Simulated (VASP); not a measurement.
Set up this calculation in VASP 6.6.1, as the native input.

| Item | Value |
| --- | --- |
| Task | single point |
| Functional | PBE |
| Potentials or basis | VASP PAW PBE potentials, release 64 (Rb_sv, Ba_sv, S) |
| Cutoff | 520 eV |
| k mesh | 4 × 2 × 2 |
| Occupations | gaussian, width 0.1 eV |
| Spin | no spin polarisation |
| Dipole correction | no |
| Further INCAR settings | ALGO = Normal; EDIFF = 1e-06; NBANDS = 51 |

The structure of Rb2BaS2 lies in POSCAR:

```
Rb2BaS2
1.0
    2.4677550475     -4.2754657267     -0.0004746511
   -7.4157068567     -4.2825835423      0.0044843747
    0.0045096741      0.0011585272     -8.5861477155
Rb Ba S
4 2 4
Direct
    0.0001625697      0.6661040136      0.6382101625
    0.5000565068      0.1663612253      0.6395678353
    0.5000205716      0.8343613215      0.3614985860
    0.9997653109      0.3333380867      0.3606299969
    0.4998701907      0.5001010330      0.0001525848
   -0.0001920606     -0.0004695030     -0.0000928019
   -0.0000092857      0.6667986736      0.1993341045
    0.4999719731      0.1667576680      0.1983844421
    0.5001980418      0.8331572508      0.8008919603
    1.0001561814      0.3334902304      0.8014231294
```

These files were run (other wordings do the same):

INCAR

```
SYSTEM = Rb2BaS2
ALGO = Normal
EDIFF = 1E-6
ENCUT = 520
GGA = PE
ISIF = 2
ISMEAR = 0
LASPH = .TRUE.
LCHARG = .FALSE.
LREAL = .FALSE.
LWAVE = .FALSE.
NBANDS = 51
NELM = 60
PREC = Accurate
SIGMA = 0.1
```

KPOINTS

```
k-points
0
G
  4 2 2
  0 0 0
```

Potentials or basis: VASP PAW PBE potentials, release 64 (Rb_sv, Ba_sv, S).

Run with:

```bash
$ cat potpaw_PBE.64/Rb_sv/POTCAR potpaw_PBE.64/Ba_sv/POTCAR potpaw_PBE.64/S/POTCAR > POTCAR
$ mpirun -np 1 vasp_std > vasp.out
```

Results of the run:

| Item | Value |
| --- | --- |
| Pressure | 0.2 GPa |
| Largest force | 0.024 eV/Å |
| Band gap on the k mesh | 2.32 eV |

Caveat: spin-orbit coupling is left out, which moves the levels of the heavy elements.

It took 2.3 min on 1 thread of Intel(R) Xeon(R) 6975P-C (Granite Rapids), on a shared host, peak memory 0.52 GiB.
